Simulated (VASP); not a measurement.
Runs of VASP 6.6.1 on BN. The structure is that of space group P6_3/mmc (No. 194), or close to it. The cells are those of the table. 

```tsv
task	cell	k mesh	gap on the mesh (eV)	pressure (GPa)
single point	a = 2.484, b = 2.484, c = 5.567 Å, angles 90.0, 90.0, 120.0°, 4 atoms	12 × 12 × 4	(b)	12.2
relaxation of cell and atoms	relaxed to 12.5 GPa from a = 2.484, b = 2.484, c = 5.567 Å, angles 90.0, 90.0, 120.0°, 4 atoms	12 × 12 × 4	4.01	12.5
single point	a = 2.468, b = 2.468, c = 5.166 Å, angles 90.0, 90.0, 120.0°, 4 atoms	18 × 18 × 6	(a)	24.7
single point	a = 2.476, b = 2.476, c = 5.340 Å, angles 90.0, 90.0, 120.0°, 4 atoms	18 × 18 × 6	3.96	18.5
```

Alike in all rows: level PBE+D3(BJ); potentials or basis VASP PAW PBE potentials, release 64 (B, N); no spin polarisation; cutoff (eV) 600; smearing gaussian 0.02 eV.

Task: Estimate the missing entries.

Result: (a) 3.89; (b) 4.02.

Caveats: the cell stands under pressure (at least some runs); the cell is relaxed towards a set pressure, so the run minimises the enthalpy, not the energy (at least some runs).

A k mesh can miss the band edges.

Wall-clock times with 4 atoms in the input: PBE+D3(BJ) single point (3 runs), 56 to 74 s each; PBE+D3(BJ) cell relaxation, 2.5 min. They ran on one MPI rank of Intel Xeon (Emerald Rapids) or Intel Xeon 8481C. Launch command: `mpirun -np 1 vasp_std > vasp.out`. Each time covers all that its run computed. The hosts were shared with other jobs, which can slow a run.
